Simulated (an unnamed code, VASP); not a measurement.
## BiPt in VASP and in the unnamed code

File INCAR:

```
PREC = Accurate ; ENCUT = 520
EDIFF = 1E-6 ; ISMEAR = -1
SIGMA = 0.1 ; LREAL = F
LASPH = T ; NELM = 100
ALGO = Normal ; ISIF = 2
LWAVE = F ; LCHARG = F
GGA = CA ; NBANDS = 33
```

Contents of KPOINTS:

```
regular mesh
0
Gamma
  4 4 3
```

POSCAR

```
BiPt
1.0
    4.3150000000      0.0000000000      0.0000000000
   -2.1575000000      3.7369000000      0.0000000000
    0.0000000000      0.0000000000      5.4900000000
Bi Pt
2 2
Direct
    0.3522300000      0.6858200000      0.2511100000
    0.6491960149      0.3053020298      0.7397300000
    0.9974700000      0.9813400000      0.0229800000
    0.9761000000      0.9901900000      0.4734900000
```

Input for the unnamed code:

```yaml
crystal:
  lattice:
    - [4.315, 0.0, 0.0]
    - [-2.1575, 3.7369, 0.0]
    - [0.0, 0.0, 5.49]
  atoms:
    - { symbol: Bi, position: [0.35223, 0.68582, 0.25111] }
    - { symbol: Bi, position: [0.6491960148786428, 0.30530202975728543, 0.73973] }
    - { symbol: Pt, position: [0.99747, 0.98134, 0.02298] }
    - { symbol: Pt, position: [0.9761, 0.99019, 0.47349] }
basis:
  ecutwfc: 540.0
  xc_grid: 2
kpoints:
  mp_grid:
    grid: [4, 4, 3]
hamiltonian:
  xc: lda
scf:
  convergence:
    dr2_threshold: 1.0e-09
  mixing:
    algorithm: broyden
    beta: 0.2
    ndim: 8
  occupations:
    method: fermi_dirac
    width: 0.1
  initial_density:
    normalization: cell
output:
  forces: true
  stress: true
```

Alike in both runs: task single point; functional LDA; k mesh 4 × 4 × 3; occupations fermi-dirac, width 0.1 eV; no spin polarisation.

|  | VASP | unnamed code |
| --- | --- | --- |
| version | VASP 6.6.1 | unnamed code |
| potentials or method | VASP PAW LDA potentials, release 64 (Bi_d, Pt), cutoff 520 eV | plane waves, PAW |
| valence electrons in the cell | 50 | 66 |

|  | VASP | unnamed code | unnamed code less VASP |
| --- | --- | --- | --- |
| pressure (GPa) | 4.4 | 4.1 | -0.36 |
| traceless stress, the component that is largest in VASP (GPa) | -4.17 | -4.05 | +0.120 |
| rms of the force components (eV/Å) | 1.576 | 1.559 | -0.0173 |

LDA's correlation is that of Perdew and Zunger in VASP and of Perdew and Wang (1992) in the unnamed code. Atom by atom the forces differ by 0.018 eV/Å (rms over components). VASP's potentials hold 50 valence electrons a cell and the unnamed code's 66, so a difference there can come from the potentials and not from the codes. The unnamed code's warnings: stress scf threshold loose.

The k mesh is coarse, so the values compare programs but aren't converged. Neither program's run includes spin-orbit coupling.
